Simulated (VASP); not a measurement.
A run of VASP 6.6.1 is set up as follows.

File INCAR:

```
SYSTEM = In
  PREC = Accurate
  ENCUT = 600
  EDIFF = 1E-6
  ISMEAR = -1
  SIGMA = 0.05
  LREAL = .False.
  LASPH = .True.
  NELM = 80
  ALGO = Normal
  ISIF = 3
  LWAVE = .False.
  LCHARG = .False.
  GGA = PE
  IBRION = 2
  NSW = 32
  EDIFFG = -0.005
  PSTRESS = 2800.0
```

The input KPOINTS:

```
Automatic mesh
0
Gamma
  18 18 17
  0 0 0
```

The input POSCAR:

```
In
1.0
    2.4262735664      0.0000000000      0.0000000000
   -1.2131367832      2.1012145450      0.0000000000
    0.0000000000      0.0000000000      2.3243661442
In
1
Direct
    0.0000000000      0.0000000000      0.0000000000
```

Potentials or basis: VASP PAW PBE potentials, release 64 (In_d).

Launch:

```console
$ cat potpaw_PBE.64/In_d/POTCAR > POTCAR
$ mpirun -np 1 vasp_std > vasp.out
```

**Question.** What does it give for the relaxed cell?

**Answer.** a = 2.428 Å, b = 2.428 Å, c = 2.326 Å, α = 90.00°, β = 90.00°, γ = 120.00°.

**Question.** What does it give for the band gap on the k mesh?

**Answer.** Zero (an odd number of electrons rules out a gap without spin polarisation).

The path:
```tsv
step	energy change (eV)	largest force (eV/Å)	pressure (GPa)	volume (Å³)
1	0.0000	0.0000	281.17	11.85
2	-0.2565	0.0000	269.12	12.00
3	-0.0290	0.0000	280.40	11.87
4	-0.0373	0.0000	279.98	11.87
```

Caveat: the cell is relaxed towards a set pressure, so the run minimises the enthalpy, not the energy; spin-orbit coupling is left out, which moves the levels of the heavy elements.

Timing: the PBE cell relaxation behind this took 67 s of wall time on one MPI rank of Intel Xeon Platinum 8488C (Sapphire Rapids). The host was shared, so the time is rough.
